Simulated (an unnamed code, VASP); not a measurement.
**One calculation of SiO2, two programs**

```xyz
9
Lattice="4.9135 0.0000 0.0000 -2.4568 4.2552 0.0000 0.0000 0.0000 5.4192" Properties=species:S:1:pos:R:3 pbc="T T T"
Si    2.2897    0.0000    3.6128
Si   -1.1449    1.9829    1.8064
Si    1.3119    2.2723    0.0000
O     0.3395    1.7447    1.1941
O     3.2328   -0.5783    4.8070
O     3.7979    3.0888    3.0006
O     1.3412    1.1664    4.2251
O    -2.1172    2.5106    0.6123
O     0.7761    4.8335    2.4187
```

Alike in both runs: task relaxation of cell and atoms; functional PBE; dispersion D3(BJ); k mesh 6 × 6 × 4; occupations gaussian, width 0.02 eV; no spin polarisation.

|  | VASP | unnamed code |
| --- | --- | --- |
| version | VASP 6.6.1 | unnamed code |
| potentials or method | VASP PAW PBE potentials, release 64 (Si, O), cutoff 600 eV | scalar-relativistic, plane waves, PAW |
| valence electrons in the cell | 48 | 48 |

VASP gave:

- gap on the k mesh at the Fermi level, each at its own relaxed structure (eV): 5.84
- relaxed volume (Å³/atom): 12.59
- relaxed cell length with the largest relative difference (Å): 4.913

Question: Which values does the unnamed code return?

Answer: gap on the k mesh at the Fermi level, each at its own relaxed structure (eV): 5.83; relaxed volume (Å³/atom): 12.61; relaxed cell length with the largest relative difference (Å): 4.915.

Cost of the runs:

|  | VASP | unnamed code |
| --- | --- | --- |
| wall time | not given | 11 s |
| run on | 1 core | 4 threads |
| processor | Intel Xeon Platinum 8259CL (Skylake/Cascade Lake) | Arm Neoverse V1 |
| launch command | `mpirun -np 1 vasp_std > vasp.out` | `dft run input.yaml --threads 4 --pin off --max-ram 10240MiB --backend cpu --events-out ev --progress --plain --runs-dir out` |

Each run was timed once on a shared host, so it is rough. The unnamed code's time covers its whole relaxation, of 4 steps. The unnamed code was a development build.
